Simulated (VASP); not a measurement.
A run of VASP 6.6.1:

The input INCAR:

```
SYSTEM = AlAs
PREC = Accurate ; ENCUT = 500
EDIFF = 1E-8 ; ISMEAR = -1
SIGMA = 0.05 ; LREAL = .FALSE.
LASPH = .TRUE. ; NELM = 120
ALGO = Normal ; ISIF = 3
LWAVE = .FALSE. ; LCHARG = .FALSE.
GGA = PS ; NBANDS = 11
IBRION = 6 ; NFREE = 2
POTIM = 0.015 ; NSW = 1
GGA_COMPAT = .FALSE.
```

File KPOINTS:

```
regular mesh
0
G
  6 6 6
  0 0 0
```

The input POSCAR:

```
AlAs
1.0
    0.0000000000      2.8304000000      2.8304000000
    2.8304000000      0.0000000000      2.8304000000
    2.8304000000      2.8304000000      0.0000000000
As Al
1 1
Direct
    0.7500000000      0.7500000000      0.7500000000
    0.0000000000      0.0000000000      0.0000000000
```

Potentials or basis: VASP PAW PBE potentials, release 64 (As, Al).

Run with:

```sh
$ cat potpaw_PBE.64/As/POTCAR potpaw_PBE.64/Al/POTCAR > POTCAR
$ mpirun -np 1 vasp_std > vasp.out
```

Hardware: 1 thread of Intel(R) Xeon(R) Platinum 8375C CPU @ 2.90GHz (Ice Lake), with other jobs on the host.

Task: How long does it take, and how much memory?

Result: Wall time 4.2 min on 1 thread of Intel(R) Xeon(R) Platinum 8375C CPU @ 2.90GHz (Ice Lake), with other jobs on the host, peak memory 0.21 GiB. Counts: scf iterations 147, k points 16.
